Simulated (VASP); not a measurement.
SnGe30 (a cell with a defect): single point with PBE

SnGe30 (a cell with a defect):

```xyz
31
Lattice="-5.6722 5.6722 5.6722 5.6722 -5.6722 5.6722 5.6722 5.6722 -5.6722" Properties=species:S:1:pos:R:3 pbc="T T T"
Ge   -1.5075    0.6823    0.4329
Ge    3.9000    3.2863   -2.7518
Ge    6.4437    0.9878   -0.8427
Ge    6.0955   -2.9748    2.5420
Ge    1.8968    6.4861   -2.6055
Ge    2.7396    1.1913    0.0752
Ge    3.5413   -2.1887    4.7781
Ge    1.4365    5.5145    0.4197
Ge   -0.3073    2.7263    3.3245
Ge   -0.4031   -0.4693    5.2071
Ge    5.9182    2.9487    3.0792
Ge   -3.3151    4.8753    2.4203
Ge   -2.8570    3.4002    6.4765
Ge    3.2185    4.8363    2.3168
Ge    3.2773    2.1905    5.7313
Ge    2.3809    4.6099   -4.5426
Ge    4.2650    0.8147   -2.1687
Ge    5.0021   -0.8785    1.4024
Ge    4.6803   -4.8204    3.6049
Ge    1.8195    3.2884   -1.0450
Ge    0.5942    0.9470    1.8281
Ge    0.6115   -1.2748    3.0500
Ge    7.8419    2.5777    1.0752
Ge   -0.6396    4.6925    1.7360
Ge   -2.0698    1.5146    4.8736
Ge    4.5941    3.0618    0.8721
Ge   -4.6394    4.7469    4.7727
Ge    2.1913    7.8937    2.9345
Ge    1.7133    4.1305    4.2633
Ge    1.3331    0.9184    6.5932
Sn    4.9511    0.3259    4.0581
```

```yaml
Program: VASP 6.6.1
Task: single point
Functional: PBE
Potentials_or_basis: VASP PAW PBE potentials, release 64 (Ge_d, Sn_d)
Cutoff: 410 eV
k_mesh: 1 × 1 × 1
Occupations: fermi-dirac, width 0.01 eV
Spin: collinear spin
Fixed_moment: 1 μB
Dipole_correction: no
Charge: -1
Further_INCAR_settings: LREAL = Auto; ALGO = Normal; EDIFF = 1e-06; NBANDS = 242; NELECT = 435.0
```

The largest force is 0.118 eV/Å. The net moment is 1.00 μB per cell and the site moments are Ge +0.00, +0.03, +0.01, +0.02, +0.05, +0.07, +0.04, -0.00 (each value once); Sn +0.02 μB. The valence electrons inside the program's atomic spheres are Ge 12.27, 12.24, 12.21, 12.29, 12.19, 12.23, 12.28, 12.25, 12.26, 12.17, 12.20, 12.34 (each value once); Sn 12.20.

Forces on the atoms (eV/Å):
```
Ge   0.024  0.025  0.004
Ge   0.013 -0.052 -0.029
Ge  -0.010  0.025  0.019
Ge  -0.014  0.013 -0.008
Ge  -0.009  0.019  0.014
Ge   0.030 -0.056 -0.035
Ge  -0.026  0.015 -0.011
Ge   0.041 -0.031 -0.022
Ge  -0.003  0.015  0.016
Ge   0.009 -0.010 -0.013
Ge  -0.070 -0.005  0.012
Ge  -0.042 -0.024  0.031
Ge  -0.013 -0.010 -0.008
Ge   0.017 -0.021  0.012
Ge   0.011 -0.001  0.047
Ge  -0.005  0.044  0.003
Ge   0.056 -0.019 -0.102
Ge  -0.032  0.012  0.005
Ge  -0.017  0.017  0.004
Ge   0.019 -0.055 -0.026
Ge   0.032  0.027 -0.012
Ge  -0.004  0.019 -0.035
Ge   0.020  0.043  0.045
Ge   0.020  0.057  0.035
Ge   0.015 -0.005  0.009
Ge   0.024 -0.027 -0.014
Ge  -0.049 -0.011  0.010
Ge  -0.013  0.004 -0.012
Ge  -0.008  0.015  0.027
Ge  -0.015 -0.011  0.007
Sn  -0.002 -0.012  0.026
```

Run time: 24 min on 1 thread of Intel Xeon 8259CL, with other jobs on the host, peak memory 0.97 GiB.

Caveat: the k points lie up to 0.78 Å⁻¹ apart; the cell carries a net charge on a neutralising background, which shifts energy and pressure; the total moment is fixed, so each spin has its own Fermi level and the state may be an excited one.
